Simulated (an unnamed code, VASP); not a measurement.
**AlNi3: VASP beside the unnamed code**

```
CELL_PARAMETERS angstrom
0.00000 2.80189 2.80189
2.80189 0.00000 2.80189
2.80189 2.80189 0.00000
ATOMIC_POSITIONS crystal
Al 0.50000 0.50000 0.50000
Ni 0.25000 0.25000 0.25000
Ni 0.00000 0.00000 0.00000
Ni 0.75000 0.75000 0.75000
```

Alike in both runs: task single point; functional r2SCAN; k mesh 14 × 14 × 14; occupations gaussian, width 0.1 eV; no spin polarisation.

|  | VASP | unnamed code |
| --- | --- | --- |
| version | VASP 6.6.1 | unnamed code |
| potentials or method | VASP PAW PBE potentials, release 64 (Al, Ni) | scalar-relativistic, plane waves, PAW |
| plane-wave cutoff (eV) | 520 | 500 |
| valence electrons in the cell | 33 | 57 |

|  | VASP | unnamed code | unnamed code less VASP |
| --- | --- | --- | --- |
| gap on the k mesh at the Fermi level (eV) | none | none | - |
| pressure (GPa) | 0.1 | 0.0 | -0.12 |

VASP's potentials were made for PBE, not for r2SCAN. A gap of «none» marks a metal or a gap that the smearing closes. The functional is the same, so the differences come from potentials, cutoffs and numerics. VASP's potentials hold 33 valence electrons a cell and the unnamed code's 57, so a difference there can come from the potentials and not from the codes.

Run times:

|  | VASP | unnamed code |
| --- | --- | --- |
| wall time | not given | 98 s |
| run on | 1 core | 1 thread |
| processor | Intel Xeon 8259CL | Intel Xeon at 2.7 GHz |
| launch command | `mpirun -np 1 vasp_std > vasp.out` | `dft run input.yaml --threads 1 --pin off --max-ram 2560MiB --backend cpu --events-out ev --progress --plain --runs-dir out` |

Each time is that of a single run on a shared host, so it is rough. A run may also have computed things that aren't shown. The unnamed code was a development build. These times show the scale of the cost.
